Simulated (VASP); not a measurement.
# Sn8HPt4 (a cell with a defect) in VASP: further runs, part 2 of 2

VASP 6.6.1. The steps go on from the part before.

### Step 3. Single point, LDA

INCAR

```
SYSTEM = Sn8HPt4
PREC = Accurate
ENCUT = 520
EDIFF = 1E-7
ISMEAR = -1
SIGMA = 0.15
LREAL = .False.
LASPH = .True.
NELM = 60
ALGO = Normal
ISIF = 2
LWAVE = .False.
LCHARG = .False.
NBANDS = 88
```

KPOINTS

```
Automatic mesh
0
Gamma
  3 3 3
  0 0 0
```

POSCAR

```
Sn8HPt4
1.0
    6.4250000000      0.0000000000      0.0000000000
    0.0000000000      6.4250000000      0.0000000000
    0.0000000000      0.0000000000      6.4250000000
Sn Pt H
8 4 1
Direct
    0.2783657588      0.2587704280      0.2620856031
    0.7369182879      0.6874552529      0.7332295720
    0.8357821012      0.6849649805      0.2355175097
    0.2827237354      0.2531050584      0.7684357977
    0.7014007782      0.1955019455      0.7647003891
    0.2737120623      0.7799377432      0.2159221790
    0.2833463035      0.7811050584      0.7365603113
    0.8345525292      0.2163268482      0.2812295720
    0.0028638132     -0.0258054475     -0.0303657588
    0.4891517510      0.5294630350     -0.0132140078
    0.5567937743     -0.0634708171      0.4589416342
    0.0815564202      0.5156575875      0.5075797665
    0.4704435798     -0.0068793774     -0.0044824903
```

Potentials or basis: VASP PAW LDA potentials, release 64 (Sn_d, Pt, H).

Started as:

```sh
$ cat potpaw_LDA.64/Sn_d/POTCAR potpaw_LDA.64/Pt/POTCAR potpaw_LDA.64/H/POTCAR > POTCAR
$ mpirun -np 1 vasp_std > vasp.out
```

OUTCAR:

```text
SYSTEM = Sn8HPt4
   PREC = Accurate
   ENCUT = 520
   EDIFF = 1E-7
   ISMEAR = -1
   LREAL = .False.
   LASPH = .True.
   NELM = 60
   ISIF = 2

 ion  position               nearest neighbor table
   1  0.278  0.259  0.262-  12 2.61  10 2.83   8 2.87  11 3.01   6 3.09   9 3.16   4 3.17   4 3.25
                             6 3.36   8 3.59
   2  0.737  0.687  0.733-  10 2.49  11 2.65  12 2.87   9 2.94   7 2.98   5 3.18   3 3.26   5 3.28
                             3 3.29   7 3.56
   3  0.836  0.685  0.236-  12 2.59   9 2.74  11 2.81   6 2.88  10 2.92   8 3.03   2 3.26   2 3.29
                             8 3.43   6 3.66
   4  0.283  0.253  0.768-  10 2.62  12 2.71   5 2.72   9 2.85   7 3.04   1 3.17   1 3.25  11 3.35
                             7 3.40   5 3.75
   5  0.701  0.196  0.765-   4 2.72  11 2.74   9 2.74  10 2.92   2 3.18   8 3.22   2 3.28   8 3.43
                            12 3.60   4 3.75
   6  0.274  0.780  0.216-  10 2.58  11 2.60   9 2.66  12 2.81   3 2.88   7 3.08   1 3.09   7 3.35
                             1 3.36   3 3.66
   7  0.283  0.781  0.737-  12 2.60  10 2.64   9 2.65  11 2.70   2 2.98   4 3.04   6 3.08   6 3.35
                             4 3.40   2 3.56
   8  0.835  0.216  0.281-   9 2.76  11 2.78   1 2.87  12 2.89   3 3.03   5 3.22   3 3.43   5 3.43
                            10 3.54   1 3.59
   9  0.003  0.974  0.970-   7 2.65   6 2.66   5 2.74   3 2.74   8 2.76   4 2.85   2 2.94   1 3.16

  10  0.489  0.529  0.987-   2 2.49   6 2.58   4 2.62   7 2.64   1 2.83   5 2.92   3 2.92   8 3.54

  11  0.557  0.937  0.459-   6 2.60   2 2.65   7 2.70   5 2.74   8 2.78   3 2.81   1 3.01   4 3.35

  12  0.082  0.516  0.508-   3 2.59   7 2.60   1 2.61   4 2.71   6 2.81   2 2.87   8 2.89   5 3.60

  13  0.470  0.993  0.996-

  LATTYP: Found a simple cubic cell.
 ALAT       =     6.4250000000

  Lattice vectors:

 A1 = (   6.4250000000,   0.0000000000,   0.0000000000)
 A2 = (   0.0000000000,   6.4250000000,   0.0000000000)
 A3 = (   0.0000000000,   0.0000000000,   6.4250000000)

Analysis of symmetry for initial positions (statically):
[... 170 lines left out ...]
 maximum number of plane-waves:      7181
   NGX = 23   NGY = 23   NGZ = 23

 number of electron     153.0000019 magnetization

 Free energy of the ion-electron system (eV)
  ---------------------------------------------------
  ext. energy  EPLUGINS =         0.00000000
  ---------------------------------------------------
  free energy    TOTEN  =       -71.56877244 eV

  energy without entropy =      -71.21958838  energy(sigma->0) =      -71.39418041

 E-fermi :   9.2898     XC(G=0): -11.4419

 val. band max:        9.2737759226   @ k =   0.3333   0.3333   0.3333
 cond. band min:       9.3015279908   @ k =  -0.3333  -0.3333   0.3333
 fundamental gap:      0.0277520682
 Fermi energy:         9.2897673545

 k-point     1 :       0.0000    0.0000    0.0000
  band No.  band energies     occupation
      1     -12.6511      2.00000
      2     -12.5895      2.00000
      3     -12.5556      2.00000
      4     -12.5482      2.00000
      5     -12.5059      2.00000
      6     -12.5041      2.00000
[... 1263 lines left out ...]
     87      12.4493      0.00000
     88      12.8953      0.00000

------------------------ aborting loop because EDIFF is reached ----------------------------------------

  FORCE on cell =-STRESS in cart. coord.  units (eV):
  Direction    XX          YY          ZZ          XY          YZ          ZX
  --------------------------------------------------------------------------------------
  -------------------------------------------------------------------------------------
  Total       10.7134143      3.8918176      6.7496266     -0.8114444      1.3329635      0.7791831
  in kB       64.7171057     23.5095146     40.7728373     -4.9017361      8.0521050      4.7068540
  external PRESSURE =      42.9998192 kB  Pullay stress =       0.0000000 kB

 VOLUME and BASIS-vectors are now :
 -----------------------------------------------------------------------------
  energy-cutoff  :      520.00
  volume of cell :      265.23
      direct lattice vectors                 reciprocal lattice vectors
     6.425000000  0.000000000  0.000000000     0.155642023  0.000000000  0.000000000
     0.000000000  6.425000000  0.000000000     0.000000000  0.155642023  0.000000000
     0.000000000  0.000000000  6.425000000     0.000000000  0.000000000  0.155642023

 POSITION                                       TOTAL-FORCE (eV/Angst)
 -----------------------------------------------------------------------------------
      1.78850      1.66260      1.68390         1.634047     -0.400523     -0.482027
      4.73470      4.41690      4.71100         2.614329      0.716585     -0.779989
      5.36990      4.40090      1.51320        -2.186505      0.695321     -0.505461
      1.81650      1.62620      4.93720        -2.062804     -0.273520     -0.038668
      4.50650      1.25610      4.91320         1.423857     -0.629237      0.739169
      1.75860      5.01110      1.38730         0.848431      0.109883      0.352325
      1.82050      5.01860      4.73240        -0.631240      0.213114     -0.321281
      5.36200      1.38990      1.80690        -1.187483     -0.293333     -0.243032
      0.01840      6.25920      6.22990        -0.667651      0.670368     -0.195796
      3.14280      3.40180      6.34010         0.169284     -1.577195      1.486451
      3.57740      6.01720      2.94870         0.315312      0.988145     -0.134690
      0.52400      3.31310      3.26120        -0.736558     -0.593189      0.572009
      3.02260      6.38080      6.39620         0.466980      0.373581     -0.449009
 -----------------------------------------------------------------------------------
    total drift:                               -0.001573      0.001818      0.000986

  FREE ENERGIE OF THE ION-ELECTRON SYSTEM (eV)
  ---------------------------------------------------
  free  energy   TOTEN  =       -71.5687724367 eV

  energy  without entropy=      -71.2195883783  energy(sigma->0) =      -71.39418041
```

OSZICAR:

```text
N       E                     dE             d eps       ncg     rms          rms(c)
DAV:   1     0.223560397645E+04    0.22356E+04   -0.66991E+04  2648   0.272E+03
DAV:   2     0.395223434319E+03   -0.18404E+04   -0.17997E+04  2464   0.850E+02
DAV:   3    -0.302550964646E+02   -0.42548E+03   -0.40562E+03  2560   0.279E+02
DAV:   4    -0.723066092904E+02   -0.42052E+02   -0.40780E+02  2904   0.891E+01
DAV:   5    -0.737428417936E+02   -0.14362E+01   -0.14263E+01  2800   0.167E+01    0.178E+01
DAV:   6    -0.720095268321E+02    0.17333E+01   -0.70270E+00  3264   0.123E+01    0.835E+00
DAV:   7    -0.716688583432E+02    0.34067E+00   -0.16018E+00  2944   0.760E+00    0.450E+00
DAV:   8    -0.715741453635E+02    0.94713E-01   -0.31339E-01  2928   0.317E+00    0.931E-01
DAV:   9    -0.715695417486E+02    0.46036E-02   -0.63235E-02  3168   0.165E+00    0.370E-01
DAV:  10    -0.715688187497E+02    0.72300E-03   -0.72959E-03  2752   0.676E-01    0.153E-01
DAV:  11    -0.715687629132E+02    0.55836E-04   -0.17437E-03  2720   0.305E-01    0.516E-02
DAV:  12    -0.715687686104E+02   -0.56972E-05   -0.31987E-04  3128   0.150E-01    0.235E-02
DAV:  13    -0.715687719671E+02   -0.33567E-05   -0.59263E-05  2920   0.727E-02    0.101E-02
DAV:  14    -0.715687722920E+02   -0.32494E-06   -0.12248E-05  3200   0.326E-02    0.409E-03
DAV:  15    -0.715687724457E+02   -0.15370E-06   -0.36679E-06  2792   0.151E-02    0.190E-03
DAV:  16    -0.715687724367E+02    0.90149E-08   -0.28750E-07  1808   0.782E-03
   1 F= -.71568772E+02 E0= -.71394180E+02  d E =-.349184E+00
```

Wall time 5.8 min (1 thread of Intel Xeon Platinum 8259CL at 2.50GHz (Skylake/Cascade Lake), shared host); peak memory 0.4 GiB.

Results:

- Free energy: -71.5688 eV
- Pressure: 4.3 GPa
- Largest force: 2.821 eV/Å
- Band gap on the k mesh: zero (an odd number of electrons rules out a gap without spin polarisation)

Forces in eV/Å, atoms in the order of the input:
```
Sn   1.634 -0.401 -0.482
Sn   2.614  0.717 -0.780
Sn  -2.187  0.695 -0.505
Sn  -2.063 -0.274 -0.039
Sn   1.424 -0.629  0.739
Sn   0.848  0.110  0.352
Sn  -0.631  0.213 -0.321
Sn  -1.187 -0.293 -0.243
Pt  -0.668  0.670 -0.196
Pt   0.169 -1.577  1.486
Pt   0.315  0.988 -0.135
Pt  -0.737 -0.593  0.572
H    0.467  0.374 -0.449
```

Stress tensor (GPa, compression positive):
```
 6.47 -0.49  0.47
-0.49  2.35  0.81
 0.47  0.81  4.08
```

Caveat: the atoms stand as in a frame of molecular dynamics; spin-orbit coupling is left out, which moves the levels of the heavy elements.
